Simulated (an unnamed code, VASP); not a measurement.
## One calculation of LiH, two programs

INCAR

```
  PREC = Accurate
  ENCUT = 520
  EDIFF = 1E-6
  ISMEAR = -1
  SIGMA = 0.02
  LREAL = F
  LASPH = T
  NELM = 60
  ALGO = Normal
  ISIF = 2
  LWAVE = F
  LCHARG = F
  GGA = PE
  NBANDS = 9
```

KPOINTS

```
regular mesh
0
Gamma
  10 10 10
```

Contents of POSCAR:

```
LiH
1.0
    0.0000000000      2.0029948666      2.0029948666
    2.0029948666      0.0000000000      2.0029948666
    2.0029948666      2.0029948666      0.0000000000
Li H
1 1
Direct
    0.0000000000      0.0000000000      0.0000000000
    0.5000000000      0.5000000000      0.5000000000
```

Input for the unnamed code:

```yaml
crystal:
  lattice:
    - [0.0, 2.0029948666, 2.0029948666]
    - [2.0029948666, 0.0, 2.0029948666]
    - [2.0029948666, 2.0029948666, 0.0]
  atoms:
    - { symbol: Li, position: [0.0, 0.0, 0.0] }
    - { symbol: H, position: [0.5, 0.5, 0.5] }
kpoints:
  mp_grid: { grid: [10, 10, 10] }
  band_path:
    path:
      - [[0.0, 0.0, 0.0], [0.5, 0.0, 0.5], [0.625, 0.25, 0.625]]
      - [[0.375, 0.375, 0.75], [0.0, 0.0, 0.0], [0.5, 0.5, 0.5], [0.5, 0.25, 0.75], [0.5, 0.0, 0.5]]
    npoints: 10
hamiltonian:
  xc: pbe
scf:
  occupations: { method: fermi_dirac, width: 0.02 }
  n_extra_bands: 4
output:
  forces: true
  stress: true
  eigenvalues: true
```

Alike in both runs: task single point; functional PBE; k mesh 10 × 10 × 10; occupations fermi-dirac, width 0.02 eV; no spin polarisation.

|  | VASP | unnamed code |
| --- | --- | --- |
| version | VASP 6.6.1 | unnamed code |
| potentials or method | VASP PAW PBE potentials, release 64 (Li_sv, H) | plane waves, PAW |
| plane-wave cutoff (eV) | 520 | 420 |
| valence electrons in the cell | 4 | 4 |

```csv
,VASP,unnamed code,unnamed code less VASP
gap on the k mesh at the Fermi level (eV),2.98,2.98,+0.006
```

With one functional, cell and mesh, what is left measures potentials, basis and numerics.

Noted on VASP's run: the cutoff is under 1.25 times that of the potentials, so the pressure is a little rough.

Time and hardware:

- unnamed code: 0.53 s of wall time on 2 threads of an Arm Neoverse V1, started by `dft run input.yaml --threads 2 --pin off --max-ram 2211MiB --backend cpu --events-out ev --progress --plain --runs-dir out`.

Each time is that of a single run on a shared host, so it is rough. A run may also have computed things that aren't shown. The unnamed code was a development build.
